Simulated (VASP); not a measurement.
Runs of VASP 6.6.1 on Os. The structure is that of space group Fm-3m (No. 225), or close to it. The cells are those of the table. 

```csv
task,cell,cutoff (eV),gap on the mesh (eV),pressure (GPa)
electric field gradients,"a = 2.778, b = 2.778, c = 2.751 Å, angles 60.3, 60.3, 59.3°, 1 atom",520,none,-26.2
electric field gradients,"a = 2.764 Å, angles 59.3°, 1 atom",520,none,(b)
electric field gradients,"a = 2.792, b = 2.792, c = 2.751 Å, angles 60.5, 60.5, 59.0°, 1 atom",520,none,(a)
single point,"a = 2.792, b = 2.792, c = 2.751 Å, angles 60.5, 60.5, 59.0°, 1 atom",600,none,-28.8
electric field gradients,"a = 2.778 Å, angles 58.7°, 1 atom",520,none,-19.4
```

Alike in all rows: level PBEsol; potentials or basis VASP PAW PBE potentials, release 64 (Os); no spin polarisation; k mesh 14 × 14 × 14; smearing fermi-dirac 0.05 eV.

Fill in the values left out.

(a) -28.9; (b) -19.8.

Caveats: the PAW data sets were made with another functional, which shifts forces and pressure a little; spin-orbit coupling is left out, which moves the levels of the heavy elements; the cell stands under tension (at least some runs); the stress differs along the axes, from -34 to -26 GPa (at least some runs); the stress differs along the axes, from -30 to -24 GPa (at least some runs).

A k mesh can miss the band edges, and the runs leave out spin-orbit coupling on Os.

A gap of «none» marks levels without a gap at the run's occupations.

Timing: 5 timed runs behind this took 18 to 79 s of wall time each (median 26 s), on one MPI rank of Intel Xeon (Emerald Rapids) or Intel Xeon 8481C. For example: PBEsol single point, 23 s. Launch command: `mpirun -np 1 vasp_std > vasp.out`. The hosts were shared, so the times are rough.
